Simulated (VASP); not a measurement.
**MoP: elastic constants with PBEsol**

Crystal: MoP.

```
Mo P
1.0
     3.17049    0.00000    0.00000
    -1.58524    2.74572    0.00000
     0.00000    0.00000    3.15646
Mo P
1 1
Cartesian
  0.0000 0.0000 0.0000
  0.0000 1.8305 1.5782
```

```yaml
Program: VASP 6.6.1
Task: elastic constants
Functional: PBEsol
Potentials_or_basis: VASP PAW PBE potentials, release 64 (Mo_sv, P)
Cutoff: 500 eV
k_mesh: 18 × 18 × 16
Occupations: fermi-dirac, width 0.08 eV
Spin: no spin polarisation
Dipole_correction: no
Ions_in_elastic_constants: relaxed
Further_INCAR_settings: ALGO = Normal; EDIFF = 1e-08; IBRION = 6; POTIM = 0.015; NSW = 1; ISIF = 3
```

- Voigt bulk modulus: 274 GPa
- Highest phonon frequency at Γ: 434 cm⁻¹

Phonon frequencies in cm⁻¹ (negative: imaginary):
```csv
q point,frequencies
"(0.000, 0.000, 0.000)",0 0 0 426 426 434
```

Elastic tensor in Voigt notation (GPa, in the Cartesian axes of the cell as first typed):
```
401 159 195   0   0   0
159 401 195   0   0   0
195 195 562   0   0   0
  0   0   0 204   0   0
  0   0   0   0 204   0
  0   0   0   0   0 121
```

Clamped-ion elastic tensor (GPa):
```
431 128 195   0   0   0
128 431 195   0   0   0
195 195 562   0   0   0
  0   0   0 204   0   0
  0   0   0   0 204   0
  0   0   0   0   0 151
```

Run time: 69 min on 1 thread of Oxide Virtual Turin-like Processor (shared host), peak memory 0.87 GiB.

Note on the elastic constants: the cell is under a pressure of 7.4 GPa, the mean of the first three numbers on the first "in kB" line of OUTCAR. VASP's IBRION = 6 tables leave the pressure out of the nine constants of the upper-left block (C11, C12, …, C33). This is a convention, and it matters only for a stressed cell: the moduli and the test of stability need the slopes of stress against strain, which include it. So 7.4 GPa was added to those nine, and the others, such as C44, are unchanged. That makes C11 401 GPa in place of 393, and the Voigt bulk modulus 274 GPa in place of 266.

Caveat: the cell is under stress, which shifts elastic constants; the PAW data sets were made with another functional, which shifts forces and pressure a little.
